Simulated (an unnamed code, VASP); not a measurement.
Two plane-wave programs on VPt3

```
V Pt
1.0
     3.87900    0.00000    0.00000
     0.00000    3.87900    0.00000
     0.00000    0.00000    3.87900
V Pt
1 3
Direct
  0.00000 0.00000 0.00000
  0.00000 0.50000 0.50000
  0.50000 0.00000 0.50000
  0.50000 0.50000 0.00000
```

Alike in both runs: task single point; functional LDA; k mesh 7 × 7 × 7; occupations fermi-dirac, width 0.1 eV; collinear spin.

|  | VASP | unnamed code |
| --- | --- | --- |
| version | VASP 6.6.1 | unnamed code |
| potentials or method | VASP PAW LDA potentials, release 64 (V_sv, Pt) | PAW, plane waves, scalar-relativistic |
| plane-wave cutoff (eV) | 520 | 420 |
| valence electrons in the cell | 43 | 67 |

```csv
,VASP,unnamed code,unnamed code less VASP
pressure (GPa),-6.8,-7.4,-0.62
net moment per atom (μB),0.32,0.32,+0.005
size of the moment on the site where the two differ most (μB),1.27,1.30,+0.028
```

LDA's correlation is that of Perdew and Zunger in VASP and of Perdew and Wang (1992) in the unnamed code. Site moments also hang on the region over which each program counts them. VASP's potentials hold 43 valence electrons a cell and the unnamed code's 67, so a difference there can come from the potentials and not from the codes.

Neither program's run includes spin-orbit coupling.
